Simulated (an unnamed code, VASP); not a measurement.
## CdO, level by level in two programs

```
CELL_PARAMETERS angstrom
0.00000 2.31775 2.31775
2.31775 0.00000 2.31775
2.31775 2.31775 0.00000
ATOMIC_POSITIONS crystal
Cd 0.00000 0.00000 0.00000
O 0.50000 0.50000 0.50000
```

Single points on this cell with VASP 6.6.1 and the unnamed code. Each row is one pair of runs. Alike in all rows: spin: off; k mesh: 10 × 10 × 10; smearing: fermi-dirac, width 0.05 eV; VASP's potentials, cutoff: VASP PAW PBE potentials, release 64 (Cd, O), 600 eV; the unnamed code's potentials, cutoff: unnamed-code PAW, 420 eV.

```csv
level,"gap on the k mesh at the Fermi level (eV), VASP","gap on the k mesh at the Fermi level (eV), the unnamed code","pressure (GPa), VASP","pressure (GPa), the unnamed code"
RPBE+D3(BJ),none,none,-3.7,-5.3
revPBE+D4,none,none,10.7,9.1
PBE+D3(BJ),none,none,10.7,9.1
BLYP,none,none,21.2,19.3
```

Pressure (GPa): the two programs differ by at most 1.91.

VASP's potentials hold 18 valence electrons a cell and the unnamed code's 26, so a difference there can come from the potentials and not from the codes.

A gap of «none» marks a metal or a gap that the smearing closes.

The hosts were shared, and the unnamed code was a development build.
